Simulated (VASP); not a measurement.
A run of VASP 6.6.1 is set up as follows.

INCAR

```
SYSTEM = InAs
PREC = Accurate
ENCUT = 400
EDIFF = 1E-6
ISMEAR = 0
SIGMA = 0.05
LREAL = .FALSE.
LASPH = .TRUE.
NELM = 120
ALGO = Normal
ISIF = 2
LWAVE = .FALSE.
LCHARG = .FALSE.
LDIPOL = .TRUE.
IDIPOL = 3
DIPOL = 0.5 0.5 0.373
GGA = PE
IVDW = 12
NBANDS = 26
GGA_COMPAT = .FALSE.
NELMDL = -8
```

Contents of KPOINTS:

```
Automatic mesh
0
G
  6 6 1
  0 0 0
```

File POSCAR:

```
InAs
1.0
    4.3353559979      0.0000000000      0.0000000000
   -2.1676779990      3.7545284287      0.0000000000
    0.0000000000      0.0000000000     18.8390615430
In As
2 2
Direct
    0.3333333333      0.6666666667      0.2744048986
    0.4444444444      0.5555555556      0.5068756488
    0.6666666667      0.3333333333      0.2388654015
    0.7777777778      0.2222222222      0.4713361518
```

Potentials or basis: VASP PAW PBE potentials, release 64 (In_d, As).

Command:

```console
$ cat potpaw_PBE.64/In_d/POTCAR potpaw_PBE.64/As/POTCAR > POTCAR
$ mpirun -np 1 vasp_std > vasp.out
```

(1) What does it give for the band gap on the k mesh?

(2) Estimate the dispersion energy per atom.

(3) What does it give for the largest force?

## Answers

(1) 0.12 eV (least direct gap 0.17 eV).

(2) -0.184 eV.

(3) 0.127 eV/Å.

Caveat: the cell differs from its parent crystal (layers slid over each other); semilocal functionals underestimate gaps, and a narrow one can read as zero; spin-orbit coupling is left out, which moves the levels of the heavy elements.

Cost: the PBE+D3(BJ) single point behind this (4 atoms in its input) needed 2.2 min of wall time on one MPI rank of Intel Xeon 8481C. The host was shared with other jobs.
